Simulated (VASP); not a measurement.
# BaZrO3 (Pm-3m) in VASP: elastic constants with PBEsol

Aim: the elastic constants of BaZrO3 with PBEsol.

All numbers are computed with VASP 6.6.1; they aren't measurements. Logs are shortened: lines on timing, memory, paths and dates and some standing lists are left out, and cuts for length are marked.

## (1) The cell of the first run

Symmetry: Pm-3m, No. 221, cubic system. The conventional cell has a = 4.181 Å, b = 4.181 Å, c = 4.181 Å, α = 90.00°, β = 90.00°, γ = 90.00°. Within 3.9 Å of Ba (site symmetry m-3m) lie 12 O at 2.96 Å and 8 Zr at 3.62 Å. Zr (site symmetry m-3m) has 6 O at 2.09 Å within 2.8 Å. O (site symmetry 4/mmm) has 2 Zr at 2.09 Å within 2.8 Å.

## (2) Elastic constants, PBEsol

INCAR

```
PREC     = Accurate       # precision mode
ENCUT    = 600            # plane-wave cutoff, eV
EDIFF    = 1E-8           # SCF threshold, eV
ISMEAR   = 0              # smearing method
SIGMA    = 0.01           # smearing width, eV
LREAL    = False          # projectors in reciprocal space
LASPH    = True           # aspherical terms in the spheres
NELM     = 60             # most SCF steps
ALGO     = Normal         # electronic algorithm
ISIF     = 3              # what is computed and relaxed
LWAVE    = False          # write WAVECAR
LCHARG   = False          # write CHGCAR
GGA      = PS             # functional
IBRION   = 6              # ionic algorithm
NFREE    = 2            
POTIM    = 0.015          # step
NSW      = 1              # ionic steps
```

KPOINTS

```
regular mesh
0
Gamma
  6 6 6
```

POSCAR

```
BaZrO3
1.0
    4.1806461900      0.0000000000      0.0000000000
    0.0000000000      4.1806461900      0.0000000000
    0.0000000000      0.0000000000      4.1806461900
Ba Zr O
1 1 3
Direct
    0.0000000000      0.0000000000      0.0000000000
    0.5000000000      0.5000000000      0.5000000000
    0.0000000000      0.5000000000      0.5000000000
    0.5000000000      0.0000000000      0.5000000000
    0.5000000000      0.5000000000      0.0000000000
```

Potentials or basis: VASP PAW PBE potentials, release 64 (Ba_sv, Zr_sv, O).

On the command line:

```bash
cat potpaw_PBE.64/Ba_sv/POTCAR potpaw_PBE.64/Zr_sv/POTCAR potpaw_PBE.64/O/POTCAR > POTCAR
mpirun -np 1 vasp_std > vasp.out
```

OUTCAR:

```text
PREC = Accurate
   ENCUT = 600
   EDIFF = 1E-8
   ISMEAR = 0
   LREAL = False
   LASPH = True
   NELM = 60
   ISIF = 3
   GGA = PS
   IBRION = 6
   NFREE = 2
   POTIM = 0.015
   NSW = 1

 ion  position               nearest neighbor table
   1  0.000  0.000  0.000-   3 2.96   4 2.96   5 2.96   3 2.96   4 2.96   3 2.96   5 2.96   3 2.96
                             4 2.96   5 2.96   4 2.96   5 2.96   2 3.62   2 3.62   2 3.62   2 3.62
   2  0.500  0.500  0.500-   3 2.09   4 2.09   5 2.09   5 2.09   4 2.09   3 2.09   1 3.62   1 3.62
                             1 3.62   1 3.62   1 3.62   1 3.62   1 3.62   1 3.62
   3  0.000  0.500  0.500-   2 2.09   2 2.09   1 2.96   1 2.96   1 2.96   1 2.96
   4  0.500  0.000  0.500-   2 2.09   2 2.09   1 2.96   1 2.96   1 2.96   1 2.96
   5  0.500  0.500  0.000-   2 2.09   2 2.09   1 2.96   1 2.96   1 2.96   1 2.96

  LATTYP: Found a simple cubic cell.
 ALAT       =     4.1806461900

  Lattice vectors:

 A1 = (   4.1806461900,   0.0000000000,   0.0000000000)
 A2 = (   0.0000000000,   4.1806461900,   0.0000000000)
 A3 = (   0.0000000000,   0.0000000000,   4.1806461900)

Analysis of symmetry for initial positions (statically):
=====================================================================
 Subroutine PRICEL returns:
 Original cell was already a primitive cell.

 Routine SETGRP: Setting up the symmetry group for a
 simple cubic supercell.

 Subroutine GETGRP returns: Found 48 space group operations
 (whereof 48 operations were pure point group operations)
 out of a pool of 48 trial point group operations.

The static configuration has the point symmetry O_h .

Analysis of symmetry for dynamics (positions and initial velocities):
=====================================================================
 Subroutine PRICEL returns:
 Original cell was already a primitive cell.

 Routine SETGRP: Setting up the symmetry group for a
[... 1022 lines left out ...]

  FORCE on cell =-STRESS in cart. coord.  units (eV):
  Direction    XX          YY          ZZ          XY          YZ          ZX
  --------------------------------------------------------------------------------------
  -------------------------------------------------------------------------------------
  Total        0.4698437      0.4735612      0.4730582      0.0000000      0.0000000      0.0000000
  in kB       10.3022896     10.3838034     10.3727740      0.0000000      0.0000000      0.0000000
  external PRESSURE =      10.3529557 kB  Pullay stress =       0.0000000 kB
[... 20 lines left out ...]
  FREE ENERGIE OF THE ION-ELECTRON SYSTEM (eV)
  ---------------------------------------------------
  free  energy   TOTEN  =       -43.6268347312 eV

  energy  without entropy=      -43.6268347312  energy(sigma->0) =      -43.62683473

 INTERNAL STRAIN TENSORS FROM STRAINED CELLS
 ============================================

 INTERNAL STRAIN TENSOR FOR ION    1 for displacements in x,y,z  (eV/Angst):
          X           Y           Z          XY          YZ          ZX
  --------------------------------------------------------------------------------
  x     0.00000     0.00000     0.00000     0.00000     0.00000     0.00000
  y     0.00000     0.00000     0.00000     0.00000     0.00000     0.00000
  z     0.00000     0.00000     0.00000     0.00000     0.00000     0.00000

 INTERNAL STRAIN TENSORS FROM DISPLACED ATOMS
 ============================================

 INTERNAL STRAIN TENSOR FOR ION    1 for displacements in x,y,z  (eV/Angst):
          X           Y           Z          XY          YZ          ZX
  --------------------------------------------------------------------------------
  x     0.00000     0.00000     0.00000     0.00000     0.00000     0.00000
  y     0.00000     0.00000     0.00000     0.00000     0.00000     0.00000
  z     0.00000     0.00000     0.00000     0.00000     0.00000     0.00000

 INTERNAL STRAIN TENSOR FOR ION    5 for displacements in x,y,z  (eV/Angst):
          X           Y           Z          XY          YZ          ZX
  --------------------------------------------------------------------------------
  x     0.00000     0.00000     0.00000     0.00000     0.00000     0.00000
  y     0.00000     0.00000     0.00000     0.00000     0.00000     0.00000
  z     0.00000     0.00000     0.00000     0.00000     0.00000     0.00000

 Eigenvectors and eigenvalues of the dynamical matrix
 ----------------------------------------------------

   1 f  =   15.240438 THz    95.758493 2PiTHz  508.366275 cm-1    63.029357 meV
             X         Y         Z           dx          dy          dz
      0.000000  0.000000  0.000000    -0.001412    0.025655   -0.000000
      2.090323  2.090323  2.090323    -0.007719    0.140269    0.000000
      0.000000  2.090323  2.090323     0.050628    0.255170    0.000000
      2.090323  0.000000  2.090323    -0.014042   -0.920013   -0.000000
      2.090323  2.090323  0.000000    -0.014042    0.255170    0.000000
[... 105 lines left out ...]
  15 f/i=    0.002553 THz     0.016041 2PiTHz    0.085160 cm-1     0.010558 meV
             X         Y         Z           dx          dy          dz
      0.000000  0.000000  0.000000     0.006587    0.017199   -0.704871
      2.090323  2.090323  2.090323     0.005363    0.014002   -0.573843
      0.000000  2.090323  2.090323     0.002247    0.005861   -0.240201
      2.090323  0.000000  2.090323     0.002245    0.005866   -0.240201
      2.090323  2.090323  0.000000     0.002245    0.005861   -0.240388

--------------------------------------------------------------------------------------------------------

 ELASTIC MODULI CONTR FROM IONIC RELAXATION (kBar)
 Direction    XX          YY          ZZ          XY          YZ          ZX
 --------------------------------------------------------------------------------
 XX           0.0000      0.0000      0.0000      0.0000      0.0000      0.0000
 YY           0.0000      0.0000      0.0000      0.0000      0.0000      0.0000
 ZZ           0.0000      0.0000      0.0000      0.0000      0.0000      0.0000
 XY           0.0000      0.0000      0.0000      0.0000      0.0000      0.0000
 YZ           0.0000      0.0000      0.0000      0.0000      0.0000      0.0000
 ZX           0.0000      0.0000      0.0000      0.0000      0.0000      0.0000
 --------------------------------------------------------------------------------

 TOTAL ELASTIC MODULI (kBar)
 Direction    XX          YY          ZZ          XY          YZ          ZX
 --------------------------------------------------------------------------------
 XX        3306.6180    840.1261    840.1261     -0.0000      0.0000     -0.0000
 YY         840.1261   3306.6180    840.1261      0.0000      0.0000      0.0000
 ZZ         840.1261    840.1261   3306.6180      0.0000      0.0000     -0.0000
 XY          -0.0000      0.0000      0.0000    878.4608      0.0000      0.0000
 YZ           0.0000      0.0000      0.0000      0.0000    878.4608      0.0000
 ZX          -0.0000      0.0000     -0.0000      0.0000      0.0000    878.4608
 --------------------------------------------------------------------------------
```

OSZICAR:

```text
N       E                     dE             d eps       ncg     rms          rms(c)
DAV:   1     0.348203381320E+03    0.34820E+03   -0.24009E+04   960   0.183E+03
DAV:   2    -0.280200686530E+02   -0.37622E+03   -0.36986E+03  1216   0.413E+02
[... 268 lines left out ...]
DAV:   4    -0.436268326536E+02    0.49060E-04   -0.41840E-04  3872   0.120E-01    0.189E-02
DAV:   5    -0.436268352663E+02   -0.26126E-05   -0.35231E-05  3792   0.325E-02    0.135E-02
DAV:   6    -0.436268352135E+02    0.52798E-07   -0.38919E-06  3968   0.146E-02    0.436E-03
DAV:   7    -0.436268347056E+02    0.50790E-06   -0.18924E-06  3904   0.882E-03    0.101E-03
DAV:   8    -0.436268347356E+02   -0.30028E-07   -0.39360E-07  3872   0.349E-03    0.923E-04
DAV:   9    -0.436268347312E+02    0.43960E-08   -0.39796E-08  3680   0.132E-03
  21 F= -.43626835E+02 E0= -.43626835E+02  d E =-.278359E-40
```

Run time: 24 min. Hardware: 1 thread of AMD EPYC 7R13 (Zen 3), shared host; peak memory 0.4 GiB.

Results:

```
Elastic constants C11, C12, C44                         : 332, 85, 88 GPa
Voigt bulk modulus                                      : 167 GPa
Highest phonon frequency at Γ, LO-TO splitting left out : 508 cm⁻¹
```

Phonon frequencies in cm⁻¹ (negative: imaginary):
```tsv
q point	frequencies
(0.000, 0.000, 0.000)	0 0 0 105 105 105 184 184 184 193 193 193 508 508 508
```

Elastic tensor in Voigt notation (GPa, in the Cartesian axes of the cell as first typed):
```
332  85  85   0   0   0
 85 332  85   0   0   0
 85  85 332   0   0   0
  0   0   0  88   0   0
  0   0   0   0  88   0
  0   0   0   0   0  88
```

Clamped-ion elastic tensor (GPa):
```
332  85  85   0   0   0
 85 332  85   0   0   0
 85  85 332   0   0   0
  0   0   0  88   0   0
  0   0   0   0  88   0
  0   0   0   0   0  88
```

Pressure term: the cell is under a pressure of 1.0 GPa, the mean of the first three numbers on the first "in kB" line of OUTCAR. That line isn't among those quoted here. VASP's IBRION = 6 tables leave the pressure out of the nine constants of the upper-left block (C11, C12, …, C33). This is a convention, and it matters only for a stressed cell: the moduli and the test of stability need the slopes of stress against strain, which include it. So 1.0 GPa was added to those nine, and the others, such as C44, are unchanged. That makes C11 332 GPa in place of 331, and the Voigt bulk modulus 167 GPa in place of 166. The table in the OUTCAR excerpt is as VASP printed it.

Caveat: the cell is under stress, which shifts elastic constants; the PAW data sets were made with another functional, which shifts forces and pressure a little; spin-orbit coupling is left out, which moves the levels of the heavy elements.
